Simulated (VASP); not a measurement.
# CdH4C4N2Cl2 in VASP: a series of runs

The runs below take CdH4C4N2Cl2 through single point, with PBE+D3(BJ).

All numbers are computed with VASP 6.6.1; they aren't measurements. Logs are shortened: lines on timing, memory, paths and dates and some standing lists are left out, and cuts for length are marked.

## (1) The cell of the first run

It takes space group C2/m (No. 12, monoclinic). Conventional cell: a = 11.764 Å, b = 7.591 Å, c = 3.775 Å, α = 90.00°, β = 94.64°, γ = 90.00°. Cd (site symmetry 2/m) has 2 N at 2.41 Å and 4 Cl at 2.64 Å within 3.2 Å. H (site symmetry 1) has 1 C at 1.09 Å within 1.5 Å. Within 1.5 Å of C (site symmetry 1) lie 1 H at 1.09 Å and 1 N at 1.34 Å and 1 C at 1.39 Å. Within 1.8 Å of N (site symmetry 2) lie 2 C at 1.34 Å. Cl (site symmetry m) has 2 Cd at 2.64 Å and 6 H at 2.74 to 3.34 Å within 3.5 Å.

## (2) Single point, PBE+D3(BJ)

Contents of INCAR:

```
PREC     = Accurate       # precision mode
ENCUT    = 520            # plane-wave cutoff, eV
EDIFF    = 1E-6           # SCF threshold, eV
ISMEAR   = 0              # smearing method
SIGMA    = 0.02           # smearing width, eV
LREAL    = F              # projectors in reciprocal space
LASPH    = T              # aspherical terms in the spheres
NELM     = 80             # most SCF steps
ALGO     = Normal         # electronic algorithm
ISIF     = 2              # what is computed and relaxed
LWAVE    = F              # write WAVECAR
LCHARG   = F              # write CHGCAR
GGA      = PE             # functional
IVDW     = 12             # dispersion correction
NBANDS   = 40             # bands
```

Contents of KPOINTS:

```
Automatic mesh
0
Gamma
  4 4 6
```

Contents of POSCAR:

```
CdH4C4N2Cl2
1.0
    5.8818155495     -3.7955308535     -0.0602318701
    5.8818155495      3.7955308535     -0.0602318701
   -0.2671361977      0.0000000000      3.7659205756
Cd H C N Cl
1 4 4 2 2
Direct
    0.0000000000      0.0000000000      0.0000000000
    0.1717210984      0.5039427385      0.1824091651
    0.4960572615      0.8282789016      0.8175908349
    0.8282789016      0.4960572615      0.8175908349
    0.5039427385      0.1717210984      0.1824091651
    0.3184180410      0.5018738014      0.0985844332
    0.4981261986      0.6815819590      0.9014155668
    0.6815819590      0.4981261986      0.9014155668
    0.5018738014      0.3184180410      0.0985844332
    0.3172223343      0.6827776657      0.0000000000
    0.6827776657      0.3172223343      0.0000000000
    0.8428588478      0.8428588478      0.4596245015
    0.1571411522      0.1571411522      0.5403754985
```

Potentials or basis: VASP PAW PBE potentials, release 64 (Cd, H, C, N, Cl).

Run with:

```bash
$ cat potpaw_PBE.64/Cd/POTCAR potpaw_PBE.64/H/POTCAR potpaw_PBE.64/C/POTCAR potpaw_PBE.64/N/POTCAR potpaw_PBE.64/Cl/POTCAR > POTCAR
$ mpirun -np 1 vasp_std > vasp.out
```

OUTCAR:

```text
PREC = Accurate
   ENCUT = 520
   EDIFF = 1E-6
   ISMEAR = 0
   LREAL = F
   LASPH = T
   NELM = 80
   ISIF = 2
   GGA = PE
   IVDW = 12
 IVDW          = 12

 ion  position               nearest neighbor table
   1  0.000  0.000  0.000-  10 2.41  11 2.41  12 2.64  13 2.64  13 2.64  12 2.64
   2  0.172  0.504  0.182-   6 1.09
   3  0.496  0.828  0.818-   7 1.09
   4  0.828  0.496  0.818-   8 1.09
   5  0.504  0.172  0.182-   9 1.09
   6  0.318  0.502  0.099-   2 1.09  10 1.34   9 1.39
   7  0.498  0.682  0.901-   3 1.09  10 1.34   8 1.39
   8  0.682  0.498  0.901-   4 1.09  11 1.34   7 1.39
   9  0.502  0.318  0.099-   5 1.09  11 1.34   6 1.39
  10  0.317  0.683  0.000-   6 1.34   7 1.34   1 2.41
  11  0.683  0.317  0.000-   8 1.34   9 1.34   1 2.41
  12  0.843  0.843  0.460-   1 2.64   1 2.64
  13  0.157  0.157  0.540-   1 2.64   1 2.64

  LATTYP: Found a base centered monoclinic cell.
 ALAT       =    11.7642478785
 B/A-ratio  =     0.6452653655
 C/A-ratio  =     0.3209200793
 COS(beta)  =    -0.0809678114

  Lattice vectors:

 A1 = (   5.8818155495,  -3.7955308535,  -0.0602318701)
 A2 = (   5.8818155495,   3.7955308535,  -0.0602318701)
 A3 = (  -0.2671361977,   0.0000000000,   3.7659205756)

Analysis of symmetry for initial positions (statically):
=====================================================================
 Subroutine PRICEL returns:
 Original cell was already a primitive cell.

 Routine SETGRP: Setting up the symmetry group for a
 base centered monoclinic supercell.

 Subroutine GETGRP returns: Found  4 space group operations
 (whereof  4 operations were pure point group operations)
 out of a pool of  4 trial point group operations.

The static configuration has the point symmetry C_2h.

Analysis of symmetry for dynamics (positions and initial velocities):
=====================================================================
 Subroutine PRICEL returns:
 Original cell was already a primitive cell.

 Routine SETGRP: Setting up the symmetry group for a
 base centered monoclinic supercell.

 Subroutine GETGRP returns: Found  4 space group operations
 (whereof  4 operations were pure point group operations)
 out of a pool of  4 trial point group operations.

The dynamic configuration has the point symmetry C_2h.

 Subroutine INISYM returns: Found  4 space group operations
 (whereof  4 operations are pure point group operations),
 and found     1 'primitive' translations

[... 130 lines left out ...]
   EFERMI =   0.00;   METHOD = LEGACY
   ISMEAR =     0;   SIGMA  =   0.02  broadening in eV -4-tet -1-fermi 0-gaus
   EFERMI_NEDOS =   21; number of points for ismear=-14 and -15
   IALGO  =     38    algorithm
   IMIX   =      4    mixing-type and parameters
     AMIX     =   0.40;   BMIX     =  1.00
     AMIX_MAG =   1.60;   BMIX_MAG =  1.00
  volume/ion in A,a.u.               =      12.92        87.22
  Fermi-wavevector in a.u.,A,eV,Ry     =   1.135048  2.144930 17.528857  1.288335
  Thomas-Fermi vector in A             =   2.271753
   LORBIT       =      0    0 simple, 1 ext, 2 COOP (PROOUT), +10 PAW based schemes
   GGA     = PE    functional components
   LHFCALC =     F    Hartree Fock is set to
   AEXX    =    0.0000 exact exchange contribution
   IVDW    =    12    specifies the selected vdW correction
   LEPSILON=     F    determine dielectric tensor
   LRPA    =     F    only Hartree local field effects (RPA)
 non-spin polarized calculation
 Gauss-broadening in eV      SIGMA  =   0.02
  energy-cutoff  :      520.00
  volume of cell :      168.02
 maximum number of plane-waves:      4546
 NGX is ok and might be reduce to    54
   NGX = 25   NGY = 25   NGZ = 15

 number of electron      56.0000002 magnetization

 Free energy of the ion-electron system (eV)
  ---------------------------------------------------
  ext. energy  EPLUGINS =         0.00000000
  ---------------------------------------------------
  free energy    TOTEN  =       -74.66228718 eV

  energy without entropy =      -74.66228718  energy(sigma->0) =      -74.66228718

 E-fermi :  -0.0232     XC(G=0):  -8.6416

 val. band max:       -0.1215042578   @ k =   0.0000   0.0000   0.0000
 cond. band min:       2.4149993023   @ k =   0.5000   0.5000   0.5000
 fundamental gap:      2.5365035601
 Fermi energy:        -0.0231706564

 k-point     1 :       0.0000    0.0000    0.0000
  band No.  band energies     occupation
      1     -19.4592      2.00000
      2     -17.5721      2.00000
      3     -13.9700      2.00000
      4     -13.3795      2.00000
      5     -13.0885      2.00000
      6     -11.0665      2.00000
[... 1021 lines left out ...]
     39       9.8342      0.00000
     40       9.9534      0.00000

 [... further k-points ...]

------------------------ aborting loop because EDIFF is reached ----------------------------------------

 Edisp (eV)   -1.51560

 E8    (eV) :    -0.4669

  FORCE on cell =-STRESS in cart. coord.  units (eV):
  Direction    XX          YY          ZZ          XY          YZ          ZX
  --------------------------------------------------------------------------------------
  -------------------------------------------------------------------------------------
  Total       0.31720     0.21882     0.10349     0.00000     0.00000    -0.12317
  in kB       3.02467     2.08656     0.98686     0.00000     0.00000    -1.17448
  external pressure =        2.03 kB  Pullay stress =        0.00 kB

 VOLUME and BASIS-vectors are now :
 -----------------------------------------------------------------------------
  energy-cutoff  :      520.00
  volume of cell :      168.02
      direct lattice vectors                 reciprocal lattice vectors
     5.881815549 -3.795530853 -0.060231870     0.085069561 -0.131733878  0.006034423
     5.881815549  3.795530853 -0.060231870     0.085069561  0.131733878  0.006034423
    -0.267136198  0.000000000  3.765920576     0.002721193  0.000000000  0.265732351

 POSITION                                       TOTAL-FORCE (eV/Angst)
 -----------------------------------------------------------------------------------
      0.00000      0.00000      0.00000         0.000000     -0.000000      0.000000
      3.92540      1.26096      0.64624        -0.010235      0.006754      0.002575
      7.57109      1.26096      2.99921         0.010235      0.006754     -0.002575
      7.57109     -1.26096      2.99921         0.010235     -0.006754     -0.002575
      3.92540     -1.26096      0.64624        -0.010235     -0.006754      0.002575
      4.79847      0.69631      0.32185        -0.062528      0.016979      0.028074
      6.69803      0.69631      3.32360         0.062528      0.016979     -0.028074
      6.69803     -0.69631      3.32360         0.062528     -0.016979     -0.028074
      4.79847     -0.69631      0.32185        -0.062528     -0.016979      0.028074
      5.88182      1.38748     -0.06023         0.000000      0.030489      0.000000
      5.88182     -1.38748     -0.06023         0.000000     -0.030489      0.000000
      9.79230      0.00000      1.62938        -0.039179     -0.000000     -0.006068
      1.70420      0.00000      2.01608         0.039179     -0.000000      0.006068
 -----------------------------------------------------------------------------------
    total drift:                                0.000000     -0.000000     -0.000000

  FREE ENERGIE OF THE ION-ELECTRON SYSTEM (eV)
  ---------------------------------------------------
  free  energy   TOTEN  =       -76.1778860364 eV

  energy  without entropy=      -76.1778860364  energy(sigma->0) =      -76.17788604
```

OSZICAR:

```text
N       E                     dE             d eps       ncg     rms          rms(c)
DAV:   1     0.342866923994E+03    0.34287E+03   -0.27322E+04  2728   0.126E+03
DAV:   2    -0.486398640056E+02   -0.39151E+03   -0.37879E+03  3296   0.293E+02
DAV:   3    -0.793102267260E+02   -0.30670E+02   -0.30444E+02  3432   0.851E+01
DAV:   4    -0.797775537613E+02   -0.46733E+00   -0.46668E+00  3496   0.117E+01
DAV:   5    -0.797870079828E+02   -0.94542E-02   -0.94530E-02  3536   0.156E+00    0.154E+01
DAV:   6    -0.754924233311E+02    0.42946E+01   -0.50581E+00  3504   0.172E+01    0.101E+01
DAV:   7    -0.746686605500E+02    0.82376E+00   -0.36364E+00  3496   0.104E+01    0.438E+00
DAV:   8    -0.746685411922E+02    0.11936E-03   -0.53374E-01  3288   0.555E+00    0.124E+00
DAV:   9    -0.746608706464E+02    0.76705E-02   -0.75341E-02  3320   0.253E+00    0.483E-01
DAV:  10    -0.746617721252E+02   -0.90148E-03   -0.10446E-02  3344   0.671E-01    0.134E-01
DAV:  11    -0.746621668863E+02   -0.39476E-03   -0.15710E-03  3368   0.229E-01    0.800E-02
DAV:  12    -0.746622296515E+02   -0.62765E-04   -0.28214E-04  3240   0.110E-01    0.263E-02
DAV:  13    -0.746622814563E+02   -0.51805E-04   -0.69740E-05  3336   0.567E-02    0.101E-02
DAV:  14    -0.746622869971E+02   -0.55408E-05   -0.98596E-06  3480   0.205E-02    0.102E-02
DAV:  15    -0.746622871814E+02   -0.18425E-06   -0.11899E-06  2656   0.642E-03
   1 F= -.76177886E+02 E0= -.76177886E+02  d E =-.372976E-14
```

stdout:

```text
POSCAR found type information on POSCAR CdH C N Cl
 POSCAR found :  5 types and      13 ions
 scaLAPACK will be used
 LDA part: xc-table for (Slater+PW92), standard interpolation
 POSCAR, INCAR and KPOINTS ok, starting setup
 FFT: planning ... GRIDC
 FFT: planning ... GRID_SOFT
 FFT: planning ... GRID
 WAVECAR not read
 entering main loop
```

Wall time 6.7 min (1 thread of AMD EPYC 9755, shared host); peak memory 0.38 GiB.

What came out:

| Quantity | Value |
| --- | --- |
| Free energy | -76.1779 eV |
| Pressure | 0.2 GPa |
| Largest force | 0.071 eV/Å |
| Band gap on the k mesh | 2.54 eV, indirect (least direct gap 2.78 eV) |
| Dispersion energy per atom | -0.117 eV |

Forces in eV/Å, atoms in the order of the input:
```
Cd   0.000  0.000  0.000
H   -0.010  0.007  0.003
H    0.010  0.007 -0.003
H    0.010 -0.007 -0.003
H   -0.010 -0.007  0.003
C   -0.063  0.017  0.028
C    0.063  0.017 -0.028
C    0.063 -0.017 -0.028
C   -0.063 -0.017  0.028
N    0.000  0.030  0.000
N    0.000 -0.030  0.000
Cl  -0.039  0.000 -0.006
Cl   0.039  0.000  0.006
```

Stress tensor (GPa, compression positive):
```
 0.30  0.00 -0.12
 0.00  0.21  0.00
-0.12  0.00  0.10
```

Levels at points of the mesh, in eV from the valence-band top:
```
           k point  band 25  band 26  band 27  band 28  band 29  band 30  band 31  band 32
(0.00, 0.00, 0.00)    -0.81    -0.79    -0.17     0.00     2.93     3.98     4.19     7.13
(0.50, 0.00, 0.00)    -0.88    -0.84    -0.81    -0.12     3.01     3.92     4.78     6.53
(0.50, 0.50, 0.00)    -0.97    -0.73    -0.34    -0.02     3.00     3.84     4.68     6.42
(0.00, 0.00, 0.50)    -0.97    -0.61    -0.59    -0.13     2.79     3.90     5.17     6.96
(0.50, 0.00, 0.50)    -1.08    -0.79    -0.54    -0.38     2.74     3.69     5.23     6.84
(0.50, 0.50, 0.50)    -0.80    -0.66    -0.30    -0.25     2.54     3.67     5.09     7.15
```

## (3) Single point, PBE+D3(BJ)

This run uses another cell than the first one, of 12.96 Å³/atom, 1.003 times its volume.

Contents of INCAR:

```
SYSTEM = CdH4C4N2Cl2
  PREC = Accurate
  ENCUT = 520
  EDIFF = 1E-6
  ISMEAR = 0
  SIGMA = 0.02
  LREAL = .False.
  LASPH = .True.
  NELM = 60
  ALGO = Normal
  ISIF = 2
  LWAVE = .False.
  LCHARG = .True.
  GGA = PE
  IVDW = 12
  LELF = .True.
  LVHAR = .True.
  NBANDS = 40
```

Contents of KPOINTS:

```
Automatic mesh
0
Gamma
  4 4 6
  0 0 0
```

Contents of POSCAR:

```
CdH4C4N2Cl2
1.0
    5.8695572305     -3.7846077782      0.3770108870
    5.8870619038      3.8117623062      0.3752412372
    0.0124920108     -0.0014939271      3.7741496884
Cd H C N Cl
1 4 4 2 2
Direct
    0.0000000000      0.0000000000      0.0000000000
    0.8300132668      0.4956129546      0.1811763666
    0.5021439071      0.1720191386     -0.1808658741
    0.1699867332      0.5043870454     -0.1811763666
    0.4978560929      0.8279808614      0.1808658741
    0.6824341344      0.4979941330      0.0979206705
    0.5008786353      0.3185820076     -0.0978170486
    0.3175658656      0.5020058670     -0.0979206705
    0.4991213647      0.6814179924      0.0978170486
    0.6827113828      0.3172859702     -0.0000664550
    0.3172886172      0.6827140298      0.0000664550
    0.8428064224      0.8438880302      0.5365394071
    0.1571935776      0.1561119698      0.4634605929
```

Potentials or basis: VASP PAW PBE potentials, release 64 (Cd, H, C, N, Cl).

Run with:

```bash
$ cat potpaw_PBE.64/Cd/POTCAR potpaw_PBE.64/H/POTCAR potpaw_PBE.64/C/POTCAR potpaw_PBE.64/N/POTCAR potpaw_PBE.64/Cl/POTCAR > POTCAR
$ mpirun -np 1 vasp_std > vasp.out
```

It took 9.7 min on 1 thread of AMD EPYC 9755, shared host; peak memory 0.46 GiB.

Results (log left out):

- Free energy: -76.1768 eV
- Pressure: 0.2 GPa
- Largest force: 0.077 eV/Å
- Band gap on the k mesh: 2.54 eV, indirect (least direct gap 2.76 eV)
- Dispersion energy per atom: -0.116 eV

Forces on the atoms (eV/Å):
```
Cd   0.000  0.000  0.000
H    0.012  0.003  0.004
H   -0.013 -0.001 -0.006
H   -0.012 -0.003 -0.004
H    0.013  0.001  0.006
C    0.066 -0.031  0.026
C   -0.056 -0.007 -0.035
C   -0.066  0.031 -0.026
C    0.056  0.007  0.035
N    0.009 -0.016  0.014
N   -0.009  0.016 -0.014
Cl  -0.043  0.003 -0.007
Cl   0.043 -0.003  0.007
```

Stress tensor (GPa, compression positive):
```
 0.34 -0.06  0.27
-0.06  0.08 -0.02
 0.27 -0.02  0.11
```

Levels at points of the mesh, in eV from the valence-band top:
| k point | band 24 | band 25 | band 26 | band 27 | band 28 | band 29 | band 30 | band 31 | band 32 | band 33 |
| --- | --- | --- | --- | --- | --- | --- | --- | --- | --- | --- |
| (0.00, 0.00, 0.00) | -0.94 | -0.80 | -0.78 | -0.14 | 0.00 | 2.95 | 4.02 | 4.20 | 7.15 | 7.28 |
| (0.50, 0.00, 0.00) | -0.95 | -0.87 | -0.83 | -0.79 | -0.11 | 3.03 | 3.96 | 4.79 | 6.54 | 7.20 |
| (0.00, 0.50, 0.00) | -0.95 | -0.87 | -0.83 | -0.80 | -0.10 | 3.03 | 3.96 | 4.79 | 6.54 | 7.19 |
| (0.50, 0.50, 0.00) | -0.99 | -0.95 | -0.72 | -0.33 | -0.02 | 3.02 | 3.88 | 4.69 | 6.43 | 7.38 |
| (0.00, 0.00, 0.50) | -1.62 | -0.96 | -0.60 | -0.58 | -0.13 | 2.78 | 3.88 | 5.19 | 6.96 | 7.04 |
| (0.50, 0.00, 0.50) | -1.15 | -1.07 | -0.78 | -0.54 | -0.36 | 2.74 | 3.68 | 5.24 | 6.83 | 7.38 |
| (0.00, 0.50, 0.50) | -1.16 | -1.07 | -0.78 | -0.55 | -0.36 | 2.74 | 3.68 | 5.24 | 6.84 | 7.40 |
| (0.50, 0.50, 0.50) | -1.61 | -0.79 | -0.65 | -0.31 | -0.22 | 2.54 | 3.66 | 5.10 | 7.15 | 7.83 |
